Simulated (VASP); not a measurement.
## SrAg2B2: single point with PBE

The system is SrAg2B2.

```
CELL_PARAMETERS angstrom
3.57766 -2.07714 0.00000
3.57766 2.07714 0.00000
-2.32625 0.00000 5.95001
ATOMIC_POSITIONS crystal
Sr 0.00000 0.00000 0.50000
Ag 0.20764 0.20764 0.12140
Ag 0.79236 0.79236 0.87860
B 0.45241 0.45241 0.86283
B 0.54759 0.54759 0.13717
```

The cell was generated, and may not be a known phase.

| Item | Value |
| --- | --- |
| Program | VASP 6.6.1 |
| Task | single point |
| Functional | PBE |
| Potentials or basis | VASP PAW PBE potentials, release 64 (Sr_sv, Ag, B) |
| Cutoff | 520 eV |
| k mesh | 6 × 6 × 4 |
| Occupations | gaussian, width 0.1 eV |
| Spin | no spin polarisation |
| Dipole correction | no |
| Further INCAR settings | ALGO = Normal; EDIFF = 1e-07; NBANDS = 27 |

```
Pressure               : 0.1 GPa
Largest force          : 0.046 eV/Å
Band gap on the k mesh : zero (bands 19 and 20 overlap by 2.31 eV)
```

Forces on the atoms (eV/Å):
```
Sr   0.000  0.000  0.000
Ag  -0.011  0.000 -0.045
Ag   0.011  0.000  0.045
B   -0.021  0.000  0.013
B    0.021  0.000 -0.013
```

Stress tensor (GPa, compression positive):
```
 0.12  0.00 -0.19
 0.00 -0.09  0.00
-0.19  0.00  0.16
```

Levels at points of the mesh, in eV from the Fermi level:
| k point | band 16 | band 17 | band 18 | band 19 | band 20 | band 21 | band 22 | band 23 |
| --- | --- | --- | --- | --- | --- | --- | --- | --- |
| (0.00, 0.00, 0.00) | -3.15 | -2.41 | 0.94 | 1.52 | 1.52 | 2.40 | 2.54 | 4.04 |
| (0.50, 0.00, 0.00) | -4.03 | -1.95 | -1.45 | -1.16 | 0.82 | 1.21 | 3.47 | 3.93 |
| (0.50, 0.50, 0.00) | -3.86 | -1.93 | -1.36 | -1.20 | -0.75 | 2.41 | 2.57 | 4.07 |
| (0.00, 0.00, 0.50) | -4.07 | -1.12 | 1.25 | 1.25 | 2.10 | 2.43 | 3.85 | 4.05 |
| (0.50, 0.00, 0.50) | -3.89 | -1.94 | -1.33 | -1.16 | -0.79 | 2.43 | 2.62 | 4.12 |
| (0.50, 0.50, 0.50) | -4.01 | -1.95 | -1.49 | -1.22 | 0.93 | 1.23 | 3.46 | 3.84 |

Wall time 70 s on 1 thread of AMD EPYC 9R45 96-Core Processor (Zen 5), with other jobs on the host, peak memory 0.25 GiB.
